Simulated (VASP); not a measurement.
# ZnS (P2_1) in VASP: single point with PBEsol

Aim: the single point of ZnS with PBEsol.

Program: VASP 6.6.1. These are calculated values, not measurements. Logs are shortened: lines on timing, memory, paths and dates and some standing lists are left out, and cuts for length are marked.

### 1 The cell of the first run

It takes space group P2_1 (No. 4, monoclinic). The conventional cell has a = 3.781 Å, b = 6.209 Å, c = 3.781 Å, α = 90.00°, β = 120.00°, γ = 90.00°. Zn (site symmetry 1) has 4 S at 2.20 to 2.44 Å within 2.9 Å. S (site symmetry 1) has 4 Zn at 2.20 to 2.44 Å within 2.9 Å.

### 2 Single point, PBEsol (atoms displaced along a vibrational mode)

File INCAR:

```
PREC     = Accurate       # precision mode
ENCUT    = 500            # plane-wave cutoff, eV
EDIFF    = 1E-6           # SCF threshold, eV
ISMEAR   = 0              # smearing method
SIGMA    = 0.05           # smearing width, eV
LREAL    = F              # projectors in reciprocal space
LASPH    = T              # aspherical terms in the spheres
NELM     = 120            # most SCF steps
ALGO     = Normal         # electronic algorithm
ISIF     = 2              # what is computed and relaxed
LWAVE    = F              # write WAVECAR
LCHARG   = F              # write CHGCAR
GGA      = PS             # functional
NBANDS   = 26             # bands
GGA_COMPAT= F
```

File KPOINTS:

```
Automatic mesh
0
Gamma
  9 9 6
```

File POSCAR:

```
ZnS
1.0
    3.7814465092      0.0000000000      0.0000000000
   -1.8907232546      3.2748287400      0.0000000000
    0.0000000000      0.0000000000      6.2087146531
Zn S
2 2
Direct
    0.3217290192      0.6666666667      0.0054424479
    0.6782709808      0.3333333333      0.5054424479
    0.3050372832      0.6666666667      0.3795575521
    0.6949627168      0.3333333333      0.8795575521
```

Potentials or basis: VASP PAW PBE potentials, release 64 (Zn, S).

Command:

```console
$ cat potpaw_PBE.64/Zn/POTCAR potpaw_PBE.64/S/POTCAR > POTCAR
$ mpirun -np 1 vasp_std > vasp.out
```

OUTCAR:

```text
PREC = Accurate
   ENCUT = 500
   EDIFF = 1E-6
   ISMEAR = 0
   LREAL = F
   LASPH = T
   NELM = 120
   ISIF = 2
   GGA = PS

 ion  position               nearest neighbor table
   1  0.322  0.667  0.005-   4 2.20   3 2.32   4 2.32   4 2.44
   2  0.678  0.333  0.505-   3 2.20   4 2.32   3 2.32   3 2.44
   3  0.305  0.667  0.380-   2 2.20   1 2.32   2 2.32   2 2.44
   4  0.695  0.333  0.880-   1 2.20   2 2.32   1 2.32   1 2.44

  LATTYP: Found a hexagonal cell.
 ALAT       =     3.7814465092
 C/A-ratio  =     1.6418887952

  Lattice vectors:

 A1 = (   3.7814465092,   0.0000000000,   0.0000000000)
 A2 = (  -1.8907232546,   3.2748287400,   0.0000000000)
 A3 = (   0.0000000000,   0.0000000000,   6.2087146531)

Analysis of symmetry for initial positions (statically):
=====================================================================
 Subroutine PRICEL returns:
 Original cell was already a primitive cell.

 Routine SETGRP: Setting up the symmetry group for a
 hexagonal supercell.

 Subroutine GETGRP returns: Found  2 space group operations
 (whereof  1 operations were pure point group operations)
 out of a pool of 24 trial point group operations.

The static configuration has the point symmetry C_1 .
 The point group associated with its full space group is C_2 .

Analysis of symmetry for dynamics (positions and initial velocities):
=====================================================================
 Subroutine PRICEL returns:
 Original cell was already a primitive cell.

 Routine SETGRP: Setting up the symmetry group for a
 hexagonal supercell.

 Subroutine GETGRP returns: Found  2 space group operations
 (whereof  1 operations were pure point group operations)
 out of a pool of 24 trial point group operations.

The dynamic configuration has the point symmetry C_1 .
 The point group associated with its full space group is C_2 .

 Subroutine INISYM returns: Found  2 space group operations
 (whereof  1 operations are pure point group operations),
 and found     1 'primitive' translations

----------------------------------------------------------------------------------------

                                     Primitive cell

  volume of cell :      76.8862

  direct lattice vectors                    reciprocal lattice vectors
     3.781446509  0.000000000  0.000000000     0.264449067  0.152679740  0.000000000
    -1.890723255  3.274828740  0.000000000     0.000000000  0.305359480  0.000000000
     0.000000000  0.000000000  6.208714653     0.000000000  0.000000000  0.161063933

  length of vectors
     3.781446509  3.781446509  6.208714653     0.305359480  0.305359480  0.161063933

  position of ions in fractional coordinates (direct lattice)
     0.321729019  0.666666667  0.005442448
     0.678270981  0.333333333  0.505442448
     0.305037283  0.666666667  0.379557552
     0.694962717  0.333333333  0.879557552

  ion indices of the primitive-cell ions
   primitive index   ion index
                 1           1
                 2           2
                 3           3
                 4           4

----------------------------------------------------------------------------------------

 KPOINTS: Automatic mesh

Automatic generation of k-mesh.
 Grid dimensions read from file:
 generate k-points for:    9    9    6

 Generating k-lattice:

  Cartesian coordinates                     Fractional coordinates (reciprocal lattice)
     0.029383230  0.016964416  0.000000000     0.111111111  0.000000000  0.000000000
     0.000000000  0.033928831  0.000000000     0.000000000  0.111111111  0.000000000
     0.000000000  0.000000000  0.026843989     0.000000000  0.000000000  0.166666667

  Length of vectors
     0.033928831  0.033928831  0.026843989

  Shift w.r.t. Gamma in fractional coordinates (k-lattice)
     0.000000000  0.000000000  0.000000000

 Subroutine IBZKPT returns following result:
 ===========================================

 Found    164 irreducible k-points:

 Following reciprocal coordinates:
            Coordinates               Weight
  0.000000  0.000000  0.000000      1.000000
  0.111111  0.000000  0.000000      2.000000
  0.000000  0.111111  0.000000      2.000000
 -0.111111  0.111111  0.000000      2.000000
  0.222222  0.000000  0.000000      2.000000
  0.000000  0.222222  0.000000      2.000000
[... 16 lines left out ...]
  0.333333  0.111111  0.000000      2.000000
 -0.111111  0.444444  0.000000      2.000000
 [... further k-points ...]
   k-points           NKPTS =    164   k-points in BZ     NKDIM =    164   number of bands    NBANDS=     26
   number of dos      NEDOS =    301   number of ions     NIONS =      4
   total plane-waves  NPLWV =  37632
   dimension x,y,z NGX =    28 NGY =   28 NGZ =   48
   dimension x,y,z NGXF=    56 NGYF=   56 NGZF=   96
   ions per type =               2   2
   NGX,Y,Z   is equivalent  to a cutoff of  12.31, 12.31, 12.85 a.u.
   NGXF,Y,Z  is equivalent  to a cutoff of  24.62, 24.62, 25.71 a.u.
 SYSTEM =  unknown system
   PREC   = accura    normal or accurate (medium, high low for compatibility)
   ISTART =      0    job   : 0-new  1-cont  2-samecut
   ICHARG =      2    charge: 1-file 2-atom 10-const
   ISPIN  =      1    spin polarized calculation?
   LNONCOLLINEAR =      F non collinear calculations
   LSORBIT =      F    spin-orbit coupling
   LASPH  =      T    aspherical Exc in radial PAW
   ENCUT  =  500.0 eV  36.75 Ry    6.06 a.u.   6.89  6.89 11.32*2*pi/ulx,y,z
   NELM   =    120;   NELMIN=  2; NELMDL= -5     # of ELM steps
   EDIFF  = 0.1E-05   stopping-criterion for ELM
   LREAL  =      F    real-space projection
   EDIFFG = 0.1E-04   stopping-criterion for IOM
   NSW    =      0    number of steps for IOM
   IBRION =     -1    ionic relax: 0-MD 1-quasi-New 2-CG
   NFREE  =      0    steps in history (QN), initial steepest desc. (CG)
   ISIF   =      2    stress and relaxation
   ISYM   =      2    0-nonsym 1-usesym 2-fastsym
   POTIM  = 0.5000    time-step for ionic-motion
   TEBEG  =    0.0;   TEEND  =   0.0 temperature during run
   PSTRESS=    0.0 pullay stress
   NELECT =      36.0000    total number of electrons
   NUPDOWN=      -1.0000    fix difference up-down
   EMIN   =  10.00;   EMAX   =-10.00  energy-range for DOS
   EFERMI =   0.00;   METHOD = LEGACY
   ISMEAR =     0;   SIGMA  =   0.05  broadening in eV -4-tet -1-fermi 0-gaus
   EFERMI_NEDOS =   21; number of points for ismear=-14 and -15
   IALGO  =     38    algorithm
   IMIX   =      4    mixing-type and parameters
     AMIX     =   0.40;   BMIX     =  1.00
     AMIX_MAG =   1.60;   BMIX_MAG =  1.00
  volume/ion in A,a.u.               =      19.22       129.71
  Fermi-wavevector in a.u.,A,eV,Ry     =   1.271236  2.402288 21.987579  1.616041
  Thomas-Fermi vector in A             =   2.404180
   LORBIT       =      0    0 simple, 1 ext, 2 COOP (PROOUT), +10 PAW based schemes
   GGA     = PS    functional components
   LHFCALC =     F    Hartree Fock is set to
   AEXX    =    0.0000 exact exchange contribution
   IVDW    =     0    specifies the selected vdW correction
   LEPSILON=     F    determine dielectric tensor
   LRPA    =     F    only Hartree local field effects (RPA)
 non-spin polarized calculation
 Gauss-broadening in eV      SIGMA  =   0.05
  energy-cutoff  :      500.00
  volume of cell :       76.89
 maximum number of plane-waves:      1977
   NGX = 13   NGY = 13   NGZ = 23

 number of electron      36.0000018 magnetization

 Free energy of the ion-electron system (eV)
  ---------------------------------------------------
  ext. energy  EPLUGINS =         0.00000000
  ---------------------------------------------------
  free energy    TOTEN  =       -15.01401467 eV

  energy without entropy =      -15.01401467  energy(sigma->0) =      -15.01401467

 E-fermi :   2.5308     XC(G=0):  -9.9633

 val. band max:        2.3047422577   @ k =   0.0000   0.0000   0.0000
 cond. band min:       4.4395891120   @ k =   0.0000   0.0000   0.0000
 fundamental gap:      2.1348468543
 Fermi energy:         2.5307835053

 k-point     1 :       0.0000    0.0000    0.0000
  band No.  band energies     occupation
      1     -11.1175      2.00000
      2     -10.1230      2.00000
      3      -4.3229      2.00000
      4      -4.3033      2.00000
      5      -4.1763      2.00000
      6      -4.1614      2.00000
[... 18 lines left out ...]
     25      10.4648      0.00000
     26      11.3809      0.00000

 k-point     2 :       0.1111    0.0000    0.0000
  band No.  band energies     occupation
      1     -11.0263      2.00000
      2     -10.0730      2.00000
      3      -4.3301      2.00000
      4      -4.2818      2.00000
      5      -4.1697      2.00000
      6      -4.1294      2.00000
[... 18 lines left out ...]
     25      10.3228      0.00000
     26      11.0555      0.00000

 k-point     3 :       0.0000    0.1111    0.0000
  band No.  band energies     occupation
      1     -11.0296      2.00000
      2     -10.0729      2.00000
      3      -4.3239      2.00000
      4      -4.2853      2.00000
      5      -4.1709      2.00000
      6      -4.1362      2.00000
[... 18 lines left out ...]
     25      10.6153      0.00000
     26      10.8760      0.00000

 k-point     4 :      -0.1111    0.1111    0.0000
  band No.  band energies     occupation
      1     -11.0340      2.00000
      2     -10.0734      2.00000
      3      -4.3142      2.00000
      4      -4.2924      2.00000
      5      -4.1706      2.00000
      6      -4.1592      2.00000
[... 18 lines left out ...]
     25      10.7462      0.00000
     26      10.7821      0.00000
[... 496 lines left out ...]
      1     -10.5671      2.00000
      2      -9.8649      2.00000
      3      -4.3178      2.00000
      4      -4.1815      2.00000
      5      -4.0998      2.00000
      6      -4.0800      2.00000
[... 18 lines left out ...]
     25      10.8807      0.00000
     26      11.0263      0.00000

 k-point    23 :       0.3333    0.1111    0.0000
  band No.  band energies     occupation
      1     -10.2031      2.00000
      2      -9.8129      2.00000
      3      -4.2554      2.00000
      4      -4.0848      2.00000
      5      -4.0583      2.00000
      6      -3.9925      2.00000
[... 18 lines left out ...]
     25      11.2016      0.00000
     26      12.3269      0.00000

 k-point    24 :      -0.1111    0.4444    0.0000
  band No.  band energies     occupation
      1     -10.2799      2.00000
      2      -9.7749      2.00000
      3      -4.2755      2.00000
      4      -4.1812      2.00000
      5      -4.0653      2.00000
      6      -3.9991      2.00000
[... 18 lines left out ...]
     25      11.2303      0.00000
     26      11.7878      0.00000

 [... further k-points ...]

------------------------ aborting loop because EDIFF is reached ----------------------------------------

  FORCE on cell =-STRESS in cart. coord.  units (eV):
  Direction    XX          YY          ZZ          XY          YZ          ZX
  --------------------------------------------------------------------------------------
  -------------------------------------------------------------------------------------
  Total        0.9369913      0.4249538      0.3367837      1.9177968      0.0000000      0.0000000
  in kB       19.5253072      8.8553167      7.0180002     39.9636298      0.0000000      0.0000000
  external PRESSURE =      11.7995413 kB  Pullay stress =       0.0000000 kB

 VOLUME and BASIS-vectors are now :
 -----------------------------------------------------------------------------
  energy-cutoff  :      500.00
  volume of cell :       76.89
      direct lattice vectors                 reciprocal lattice vectors
     3.781446509  0.000000000  0.000000000     0.264449067  0.152679740  0.000000000
    -1.890723255  3.274828740  0.000000000     0.000000000  0.305359480  0.000000000
     0.000000000  0.000000000  6.208714653     0.000000000  0.000000000  0.161063933

 POSITION                                       TOTAL-FORCE (eV/Angst)
 -----------------------------------------------------------------------------------
     -0.04388      2.18322      0.03379         0.910322      0.238291      0.150968
      1.93460      1.09161      3.13815        -0.910322     -0.238291      0.150968
     -0.10700      2.18322      2.35656         1.080217      0.257720     -0.150968
      1.99772      1.09161      5.46092        -1.080217     -0.257720     -0.150968
 -----------------------------------------------------------------------------------
    total drift:                                0.000000      0.000000     -0.000140

  FREE ENERGIE OF THE ION-ELECTRON SYSTEM (eV)
  ---------------------------------------------------
  free  energy   TOTEN  =       -15.0140146743 eV

  energy  without entropy=      -15.0140146743  energy(sigma->0) =      -15.01401467
```

Wall time 3.1 min (1 thread of Oxide Virtual Turin-like, shared host); peak memory 0.33 GiB.

What came out:

```
Free energy            : -15.0140 eV
Pressure               : 1.2 GPa
Largest force          : 1.121 eV/Å
Band gap on the k mesh : 2.13 eV
```

Forces on the atoms (eV/Å):
```
Zn   0.910  0.238  0.151
Zn  -0.910 -0.238  0.151
S    1.080  0.258 -0.151
S   -1.080 -0.258 -0.151
```

Stress tensor (GPa, compression positive):
```
1.95 4.00 0.00
4.00 0.89 0.00
0.00 0.00 0.70
```

Caveat: the cell differs from its parent crystal (atoms displaced along a vibrational mode); the PAW data sets were made with another functional, which shifts forces and pressure a little.
